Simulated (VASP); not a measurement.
Here is a VASP 6.6.1 calculation.

File POSCAR:

```
ZnSe
1.0
    0.0472164706      2.8660397666      2.8660397666
    2.8660397666      0.0472164706      2.8660397666
    2.8660397666      2.8660397666      0.0472164706
Zn Se
1 1
Direct
    0.0000000000      0.0000000000      0.0000000000
    0.2500000000      0.2500000000      0.2500000000
```

The input INCAR.step1:

```
SYSTEM = ZnSe
  PREC = Accurate
  ENCUT = 520
  ISMEAR = 0
  SIGMA = 0.02
  LREAL = .False.
  LASPH = .True.
  NELM = 100
  GGA = PE
  ALGO = Normal
  EDIFF = 1E-4
  LWAVE = .True.
  LCHARG = .False.
```

The input INCAR.step2:

```
SYSTEM = ZnSe
  PREC = Accurate
  ENCUT = 520
  EDIFF = 1E-6
  ISMEAR = 0
  SIGMA = 0.02
  LREAL = .False.
  LASPH = .True.
  NELM = 100
  ALGO = Normal
  ISIF = 2
  LWAVE = .False.
  LCHARG = .False.
  METAGGA = R2SCAN
  LMIXTAU = .True.
  IBRION = 2
  NSW = 60
  EDIFFG = -0.002
  ISTART = 1
```

Contents of KPOINTS:

```
Automatic mesh
0
Gamma
  9 9 9
  0 0 0
```

Potentials or basis: VASP PAW PBE potentials, release 64 (Zn, Se).

Launch:

```console
$ cat potpaw_PBE.64/Zn/POTCAR potpaw_PBE.64/Se/POTCAR > POTCAR
$ cp INCAR.step1 INCAR
$ mpirun -np 1 vasp_std > vasp.out
$ cp INCAR.step2 INCAR
$ mpirun -np 1 vasp_std > vasp.out
```

**Question.** What does it give for the band gap on the k mesh?

**Answer.** 1.77 eV, direct.

**Question.** Predict the energy gained by relaxing.

**Answer.** 0.9 meV/atom.

Step by step:
```
step  energy change (eV)  largest force (eV/Å)  pressure (GPa)
   1              0.0000                0.1350           -0.50
   2             -0.0013                0.0698           -0.54
   3             -0.0017                0.0149           -0.58
   4             -0.0018                0.0015           -0.57
```

Caveat: the cell differs from its parent crystal (strained cell); the PAW data sets were made with another functional, which shifts forces and pressure a little.

Timing: the r2SCAN relaxation behind this (2 atoms in its input) took 7.4 min of wall time on one MPI rank of AMD EPYC 7R13 (Zen 3). The host was shared with other jobs, which can slow a run.
